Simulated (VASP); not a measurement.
Set up this calculation in VASP 6.6.1, as the native input.

```
Task                   : relaxation of cell and atoms
Functional             : PBE
Potentials or basis    : VASP PAW PBE potentials, release 64 (Mn_pv)
Cutoff                 : 600 eV
k mesh                 : 28 × 28 × 28
Occupations            : gaussian, width 0.1 eV
Spin                   : no spin polarisation
Dipole correction      : no
Further INCAR settings : ALGO = Fast; EDIFF = 1e-06; IBRION = 2; EDIFFG = -0.01; NSW = 100; ISIF = 3
```

The structure of Mn lies in POSCAR:

```
Mn
1.0
   -1.3363904645      1.3363904645      3.4430467377
    1.3363904645     -1.3363904645      3.4430467377
    1.3363904645      1.3363904645     -3.4430467377
Mn
2
Direct
    0.1549506814      0.1549506814      0.0000000000
    0.8450493186      0.8450493186      0.0000000000
```

The input as run:

INCAR

```
  PREC = Accurate
  ENCUT = 600
  EDIFF = 1E-6
  ISMEAR = 0
  SIGMA = 0.1
  LREAL = False
  LASPH = True
  NELM = 100
  ALGO = Fast
  ISIF = 3
  LWAVE = False
  LCHARG = False
  GGA = PE
  IBRION = 2
  NSW = 100
  EDIFFG = -0.01
```

KPOINTS

```
regular mesh
0
Gamma
  28 28 28
```

Potentials or basis: VASP PAW PBE potentials, release 64 (Mn_pv).

Run with:

```sh
$ cat potpaw_PBE.64/Mn_pv/POTCAR > POTCAR
$ mpirun -np 1 vasp_std > vasp.out
```

It gave:

```json
{
  "Energy gained by relaxing": "0.0 meV/atom",
  "Ionic steps": "7",
  "Pressure after relaxing": "0.0 GPa",
  "Band gap on the k mesh": "zero (bands 13 and 14 overlap by 1.78 eV)"
}
```

Caveat: the run has no spin polarisation.

It took 86 min on 1 thread of Oxide Virtual Turin-like Processor (shared host), peak memory 0.76 GiB.
